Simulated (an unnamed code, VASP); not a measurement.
**Zn3C in VASP and in the unnamed code**

File INCAR:

```
ALGO = Normal
EDIFF = 1E-6
EDIFFG = -0.04
ENCUT = 600
GGA = PE
IBRION = 2
ISIF = 3
ISMEAR = 0
LASPH = True
LCHARG = False
LREAL = False
LWAVE = False
NELM = 80
NSW = 90
PREC = Accurate
SIGMA = 0.1
```

File KPOINTS:

```
k-points
0
Gamma
  3 3 4
```

Contents of POSCAR:

```
Zn3C
1.0
    6.0679273100      0.0000000000      0.0000000000
   -3.0339636500      5.2549792000      0.0000000000
    0.0000000000      0.0000000000      4.7492761000
Zn C
6 2
Direct
    0.3331942900      0.1665971400      0.7500000000
    0.8334028600      0.1665971400      0.7500000000
    0.8334028600      0.6668057100      0.7500000000
    0.6668057100      0.8334028600      0.2500000000
    0.1665971400      0.8334028600      0.2500000000
    0.1665971400      0.3331942900      0.2500000000
    0.6666666700      0.3333333300      0.2500000000
    0.3333333300      0.6666666700      0.7500000000
```

Input for the unnamed code:

```yaml
crystal:
  lattice:
    - [6.06792731, 0.0, 0.0]
    - [-3.03396365, 5.2549792, 0.0]
    - [0.0, 0.0, 4.7492761]
  atoms:
    - { symbol: Zn, position: [0.33319429, 0.16659714, 0.75] }
    - { symbol: Zn, position: [0.83340286, 0.16659714, 0.75] }
    - { symbol: Zn, position: [0.83340286, 0.66680571, 0.75] }
    - { symbol: Zn, position: [0.66680571, 0.83340286, 0.25] }
    - { symbol: Zn, position: [0.16659714, 0.83340286, 0.25] }
    - { symbol: Zn, position: [0.16659714, 0.33319429, 0.25] }
    - { symbol: C, position: [0.66666667, 0.33333333, 0.25] }
    - { symbol: C, position: [0.33333333, 0.66666667, 0.75] }
basis:
  ecutwfc: 420
kpoints:
  mp_grid: { grid: [3, 3, 4] }
hamiltonian:
  xc: pbe
scf:
  occupations: { method: gaussian, width: 0.1 }
  lower_state_search: "off"
output:
  forces: true
  stress: true
  eigenvalues: true
relax:
  adjacent_minimum: "off"
  f_tol: 0.04
  max_steps: 70
  cell: { stress_tol: 0.4 }
```

Change from the starting cell: species swapped into the Pm3Pr type (P6_3/mmc, No. 194).

Alike in both runs: task relaxation of cell and atoms; functional PBE; k mesh 3 × 3 × 4; occupations gaussian, width 0.1 eV; no spin polarisation.

|  | VASP | unnamed code |
| --- | --- | --- |
| version | VASP 6.6.1 | unnamed code |
| potentials or method | VASP PAW PBE potentials, release 64 (Zn, C), cutoff 600 eV | scalar-relativistic, plane waves, PAW |
| valence electrons in the cell | 80 | 80 |

VASP gave:

* gap on the k mesh at the Fermi level, each at its own relaxed structure (eV): none
* relaxed volume (Å³/atom): 12.96
* relaxed length of the cell vector where the two differ most in proportion (Å): 4.060

Q: What did the unnamed code give for the same quantities?

A: gap on the k mesh at the Fermi level, each at its own relaxed structure (eV): none; relaxed volume (Å³/atom): 14.15; relaxed length of the cell vector where the two differ most in proportion (Å): 2.800.

A gap of «none» marks a metal or a gap that the smearing closes. One of these differences is far larger than is usual between the two programs; its cause wasn't traced.

The k mesh is coarse, so the values compare programs but aren't converged. Noted on VASP's run: the volume moved by over 15 %.

Run times:

- unnamed code: 127 s of wall time on 1 thread of an Arm Neoverse V1, started by `dft run input.yaml --threads 1 --pin off --max-ram 2560MiB --backend cpu --events-out ev --progress --plain --runs-dir out`.

Each time is that of a single run on a shared host, so it is rough. The unnamed code's time covers its whole relaxation, of 21 steps. The unnamed code was a development build.
